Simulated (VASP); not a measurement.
# Al12Cl in VASP: single point with PBEsol

Aim: the single point of Al12Cl with PBEsol.

Everything below comes from runs of VASP 6.6.1. Logs are shortened: lines on timing, memory, paths and dates and some standing lists are left out, and cuts for length are marked.

**1. The cell of the first run**

The cell holds a slab with vacuum, 13 atoms: a = 5.728 Å, b = 5.728 Å, c = 16.677 Å, α = 90.00°, β = 90.00°, γ = 60.00°.

**2. Single point, PBEsol**

INCAR reads:

```
PREC = Accurate
ENCUT = 400
EDIFF = 1E-6
ISMEAR = 0
SIGMA = 0.05
LREAL = F
LASPH = T
NELM = 120
ALGO = Normal
ISIF = 2
LWAVE = F
LCHARG = F
GGA = PS
NBANDS = 34
GGA_COMPAT = F
NELMDL = -8
```

KPOINTS reads:

```
regular mesh
0
Gamma
  3 3 1
```

POSCAR reads:

```
Al12Cl
1.0
    5.7275650000      0.0000000000      0.0000000000
    2.8637820000      4.9602170000      0.0000000000
    0.0000000000      0.0000000000     16.6765370000
Al Cl
12 1
Direct
    0.1666666208      0.1666667003      0.0599644878
    0.6666667081      0.1666667003      0.0599644878
    0.1666666712      0.6666665995      0.0599644878
    0.6666667585      0.6666665995      0.0599644878
   -0.1681454040      0.3346406014      0.1951938223
    0.3356198110      0.3346887848      0.1952909048
   -0.1647174187      0.8317950606      0.1995649936
    0.3312159282      0.8399205115      0.1963856765
    0.0061044929      0.0054854455      0.3316875080
    0.4907949190      0.0051963452      0.3316633423
    0.0086831837      0.4843949368      0.3350810183
    0.5029914788      0.4969566856      0.3301378458
    0.9354703269      0.6367872615      0.4614908959
```

Potentials or basis: VASP PAW PBE potentials, release 64 (Al, Cl).

On the command line:

```
$ cat potpaw_PBE.64/Al/POTCAR potpaw_PBE.64/Cl/POTCAR > POTCAR
$ mpirun -np 1 vasp_std > vasp.out
```

OUTCAR:

```text
PREC = Accurate
   ENCUT = 400
   EDIFF = 1E-6
   ISMEAR = 0
   LREAL = F
   LASPH = T
   NELM = 120
   ISIF = 2
   GGA = PS
   NELMDL = -8

 ion  position               nearest neighbor table
   1  0.167  0.167  0.060-   8 2.79   5 2.80   6 2.81   2 2.86   4 2.86   3 2.86   3 2.86   2 2.86
                             4 2.86
   2  0.667  0.167  0.060-   6 2.79   5 2.80   7 2.86   1 2.86   4 2.86   3 2.86   3 2.86   4 2.86
                             1 2.86
   3  0.167  0.667  0.060-   6 2.79   8 2.83   7 2.85   4 2.86   1 2.86   2 2.86   2 2.86   1 2.86
                             4 2.86
   4  0.667  0.667  0.060-   5 2.79   8 2.82   7 2.86   3 2.86   1 2.86   2 2.86   2 2.86   3 2.86
                             1 2.86
   5  0.832  0.335  0.195-  12 2.78   4 2.79   2 2.80   1 2.80   9 2.80  11 2.84   6 2.84   8 2.85
                             7 2.86   7 2.87   8 2.88   6 2.89
   6  0.336  0.335  0.195-  12 2.78   2 2.79   3 2.79  10 2.80   1 2.81  11 2.84   5 2.84   8 2.85
                             7 2.86   7 2.87   8 2.88   5 2.89
   7  0.835  0.832  0.200-  10 2.79   9 2.79  11 2.84   3 2.85   4 2.86   6 2.86   5 2.86   2 2.86
                             8 2.86   8 2.86   5 2.87   6 2.87
   8  0.331  0.840  0.196-  10 2.77   9 2.77   1 2.79  12 2.81   4 2.82   3 2.83   6 2.85   5 2.85
                             7 2.86   7 2.86   5 2.88   6 2.88
   9  0.006  0.005  0.332-  11 2.75   8 2.77  10 2.78   7 2.79   5 2.80  12 2.85  12 2.88  10 2.95
                            11 2.98
  10  0.491  0.005  0.332-  11 2.75   8 2.77   9 2.78   7 2.79   6 2.80  12 2.85  12 2.88   9 2.95
                            11 2.98
  11  0.009  0.484  0.335-  13 2.24   9 2.75  10 2.75   6 2.84   5 2.84   7 2.84  12 2.86  12 2.87
                            10 2.98   9 2.98
  12  0.503  0.497  0.330-   5 2.78   6 2.78   8 2.81   9 2.85  10 2.85  11 2.86  11 2.87  10 2.88
                             9 2.88
  13  0.935  0.637  0.461-  11 2.24

  LATTYP: Found a hexagonal cell.
 ALAT       =     5.7275649303
 C/A-ratio  =     2.9116277516

  Lattice vectors:

 A1 = (  -2.8637820000,  -4.9602170000,   0.0000000000)
 A2 = (   5.7275650000,   0.0000000000,   0.0000000000)
 A3 = (   0.0000000000,   0.0000000000,  16.6765370000)

Analysis of symmetry for initial positions (statically):
=====================================================================
 Subroutine PRICEL returns:
 Original cell was already a primitive cell.

 Routine SETGRP: Setting up the symmetry group for a
 hexagonal supercell.

 Subroutine GETGRP returns: Found  1 space group operations
 (whereof  1 operations were pure point group operations)
 out of a pool of 24 trial point group operations.

The static configuration has the point symmetry C_1 .

Analysis of symmetry for dynamics (positions and initial velocities):
=====================================================================
 Subroutine PRICEL returns:
 Original cell was already a primitive cell.

 Routine SETGRP: Setting up the symmetry group for a
 hexagonal supercell.

 Subroutine GETGRP returns: Found  1 space group operations
 (whereof  1 operations were pure point group operations)
 out of a pool of 24 trial point group operations.

The dynamic configuration has the point symmetry C_1 .

 Subroutine INISYM returns: Found  1 space group operations
 (whereof  1 operations are pure point group operations),
 and found     1 'primitive' translations

----------------------------------------------------------------------------------------

                                     Primitive cell

  volume of cell :     473.7798

  direct lattice vectors                    reciprocal lattice vectors
     5.727565000  0.000000000  0.000000000     0.174594265 -0.100802024  0.000000000
     2.863782000  4.960217000  0.000000000     0.000000000  0.201604083  0.000000000
     0.000000000  0.000000000 16.676537000     0.000000000  0.000000000  0.059964488

  length of vectors
     5.727565000  5.727564930 16.676537000     0.201604081  0.201604083  0.059964488

  position of ions in fractional coordinates (direct lattice)
     0.166666621  0.166666700  0.059964488
     0.666666708  0.166666700  0.059964488
     0.166666671  0.666666599  0.059964488
[... 32 lines left out ...]
 Grid dimensions read from file:
 generate k-points for:    3    3    1

 Generating k-lattice:

  Cartesian coordinates                     Fractional coordinates (reciprocal lattice)
     0.058198088 -0.033600675  0.000000000     0.333333333  0.000000000  0.000000000
     0.000000000  0.067201361  0.000000000     0.000000000  0.333333333  0.000000000
     0.000000000  0.000000000  0.059964488     0.000000000  0.000000000  1.000000000

  Length of vectors
     0.067201360  0.067201361  0.059964488

  Shift w.r.t. Gamma in fractional coordinates (k-lattice)
     0.000000000  0.000000000  0.000000000

 Subroutine IBZKPT returns following result:
 ===========================================

 Found      5 irreducible k-points:

 Following reciprocal coordinates:
            Coordinates               Weight
  0.000000  0.000000  0.000000      1.000000
  0.333333  0.000000  0.000000      2.000000
  0.333333  0.333333  0.000000      2.000000
  0.000000  0.333333  0.000000      2.000000
 -0.333333  0.333333  0.000000      2.000000
   k-points           NKPTS =      5   k-points in BZ     NKDIM =      5   number of bands    NBANDS=     34
   number of dos      NEDOS =    301   number of ions     NIONS =     13
   total plane-waves  NPLWV = 179200
   dimension x,y,z NGX =    40 NGY =   40 NGZ =  112
   dimension x,y,z NGXF=    80 NGYF=   80 NGZF=  224
   ions per type =              12   1
   NGX,Y,Z   is equivalent  to a cutoff of  11.61, 11.61, 11.17 a.u.
   NGXF,Y,Z  is equivalent  to a cutoff of  23.22, 23.22, 22.33 a.u.
 SYSTEM =  unknown system
   PREC   = accura    normal or accurate (medium, high low for compatibility)
   ISTART =      0    job   : 0-new  1-cont  2-samecut
   ICHARG =      2    charge: 1-file 2-atom 10-const
   ISPIN  =      1    spin polarized calculation?
   LNONCOLLINEAR =      F non collinear calculations
   LSORBIT =      F    spin-orbit coupling
   LASPH  =      T    aspherical Exc in radial PAW
   ENCUT  =  400.0 eV  29.40 Ry    5.42 a.u.   9.34  9.34 27.20*2*pi/ulx,y,z
   NELM   =    120;   NELMIN=  2; NELMDL= -8     # of ELM steps
   EDIFF  = 0.1E-05   stopping-criterion for ELM
   LREAL  =      F    real-space projection
   EDIFFG = 0.1E-04   stopping-criterion for IOM
   NSW    =      0    number of steps for IOM
   IBRION =     -1    ionic relax: 0-MD 1-quasi-New 2-CG
   NFREE  =      0    steps in history (QN), initial steepest desc. (CG)
   ISIF   =      2    stress and relaxation
   ISYM   =      2    0-nonsym 1-usesym 2-fastsym
   POTIM  = 0.5000    time-step for ionic-motion
   TEBEG  =    0.0;   TEEND  =   0.0 temperature during run
   PSTRESS=    0.0 pullay stress
   NELECT =      43.0000    total number of electrons
   NUPDOWN=      -1.0000    fix difference up-down
   EMIN   =  10.00;   EMAX   =-10.00  energy-range for DOS
   EFERMI =   0.00;   METHOD = LEGACY
   ISMEAR =     0;   SIGMA  =   0.05  broadening in eV -4-tet -1-fermi 0-gaus
   EFERMI_NEDOS =   21; number of points for ismear=-14 and -15
   IALGO  =     38    algorithm
   IMIX   =      4    mixing-type and parameters
     AMIX     =   0.40;   BMIX     =  1.00
     AMIX_MAG =   1.60;   BMIX_MAG =  1.00
  volume/ion in A,a.u.               =      36.44       245.94
  Fermi-wavevector in a.u.,A,eV,Ry     =   0.735708  1.390286  7.364374  0.541266
  Thomas-Fermi vector in A             =   1.828970
   LORBIT       =      0    0 simple, 1 ext, 2 COOP (PROOUT), +10 PAW based schemes
   GGA     = PS    functional components
   LHFCALC =     F    Hartree Fock is set to
   AEXX    =    0.0000 exact exchange contribution
   IVDW    =     0    specifies the selected vdW correction
   LEPSILON=     F    determine dielectric tensor
   LRPA    =     F    only Hartree local field effects (RPA)
 non-spin polarized calculation
 Gauss-broadening in eV      SIGMA  =   0.05
  energy-cutoff  :      400.00
  volume of cell :      473.78
 maximum number of plane-waves:      8623
 NGX is ok and might be reduce to    40

 number of electron      42.9999997 magnetization

 Free energy of the ion-electron system (eV)
  ---------------------------------------------------
  ext. energy  EPLUGINS =         0.00000000
  ---------------------------------------------------
  free energy    TOTEN  =       -49.49045049 eV

  energy without entropy =      -49.47448544  energy(sigma->0) =      -49.48246797

 E-fermi :   0.9470     XC(G=0):  -5.6830

 val. band max:        0.9350321596   @ k =   0.0000   0.0000   0.0000
 cond. band min:       0.9740660002   @ k =   0.0000   0.3333   0.0000
 fundamental gap:      0.0390338406
 Fermi energy:         0.9470315262

 k-point     1 :       0.0000    0.0000    0.0000
  band No.  band energies     occupation
      1     -14.5437      2.00000
      2      -9.4551      2.00000
      3      -7.6492      2.00000
      4      -5.0928      2.00000
      5      -3.9213      2.00000
      6      -3.7180      2.00000
[... 169 lines left out ...]
     32       4.5350      0.00000
     33       4.5895      0.00000
 [bands above 33 left out]

------------------------ aborting loop because EDIFF is reached ----------------------------------------

  FORCE on cell =-STRESS in cart. coord.  units (eV):
  Direction    XX          YY          ZZ          XY          YZ          ZX
  --------------------------------------------------------------------------------------
  -------------------------------------------------------------------------------------
  Total       -1.9861239     -3.5691294     -0.1766621     -0.0242724     -0.2991800     -0.0422625
  in kB       -6.7164586    -12.0696950     -0.5974167     -0.0820819     -1.0117344     -0.1429188
  external PRESSURE =      -6.4611901 kB  Pullay stress =       0.0000000 kB

 VOLUME and BASIS-vectors are now :
 -----------------------------------------------------------------------------
  energy-cutoff  :      400.00
  volume of cell :      473.78
      direct lattice vectors                 reciprocal lattice vectors
     5.727565000  0.000000000  0.000000000     0.174594265 -0.100802024  0.000000000
     2.863782000  4.960217000  0.000000000     0.000000000  0.201604083  0.000000000
     0.000000000  0.000000000 16.676537000     0.000000000  0.000000000  0.059964488

 POSITION                                       TOTAL-FORCE (eV/Angst)
 -----------------------------------------------------------------------------------
      1.43189      0.82670      1.00000         0.004858      0.027397     -0.121012
      4.29567      0.82670      1.00000         0.003914      0.019267     -0.023811
      2.86378      3.30681      1.00000         0.054137     -0.018117      0.085224
      5.72757      3.30681      1.00000        -0.043479     -0.017138      0.071893
      5.72284      1.65989      3.25516        -0.004193      0.023973     -0.003982
      2.88076      1.66013      3.25678        -0.006034      0.026000     -0.000095
      7.16621      4.12588      3.32805        -0.003193     -0.026138      0.055516
      4.30241      4.16619      3.27503        -0.003673      0.066098     -0.095565
      0.05067      0.02721      5.53140         0.002461     -0.051045     -0.000428
      2.82594      0.02577      5.53100        -0.007914     -0.052143     -0.001692
      1.43693      2.40270      5.58799        -0.001804      0.007790      0.219867
      4.30409      2.46501      5.50556         0.002067      0.013737     -0.101756
      7.18159      3.15860      7.69607         0.002852     -0.019680     -0.084160
 -----------------------------------------------------------------------------------
    total drift:                               -0.000292     -0.000188     -0.000511

  FREE ENERGIE OF THE ION-ELECTRON SYSTEM (eV)
  ---------------------------------------------------
  free  energy   TOTEN  =       -49.4904504893 eV

  energy  without entropy=      -49.4744854424  energy(sigma->0) =      -49.48246797
```

It took 3.8 min on 1 thread of Intel Xeon 8259CL, shared host; peak memory 0.42 GiB.

Results:

| Property | Result |
| --- | --- |
| Free energy | -49.4905 eV |
| Largest force | 0.220 eV/Å |
| Band gap on the k mesh | zero (an odd number of electrons rules out a gap without spin polarisation) |

Forces on the atoms (eV/Å):
```
Al   0.005  0.027 -0.121
Al   0.004  0.019 -0.024
Al   0.054 -0.018  0.085
Al  -0.043 -0.017  0.072
Al  -0.004  0.024 -0.004
Al  -0.006  0.026  0.000
Al  -0.003 -0.026  0.056
Al  -0.004  0.066 -0.096
Al   0.002 -0.051  0.000
Al  -0.008 -0.052 -0.002
Al  -0.002  0.008  0.220
Al   0.002  0.014 -0.102
Cl   0.003 -0.020 -0.084
```

Levels at points of the mesh, in eV from the Fermi level:
```tsv
k point	band 18	band 19	band 20	band 21	band 22	band 23	band 24	band 25	band 26	band 27
(0.00, 0.00, 0.00)	-2.42	-2.17	-1.96	-0.15	-0.01	0.06	0.24	0.39	0.56	1.37
```

Caveat: the k points lie up to 0.42 Å⁻¹ apart, too coarse for converged energies and pressures of a metal; there is no dipole correction, which matters where the two faces differ; the PAW data sets were made with another functional, which shifts forces and pressure a little.

The gap in the log of VASP goes by the Fermi energy; the results here count the filled bands.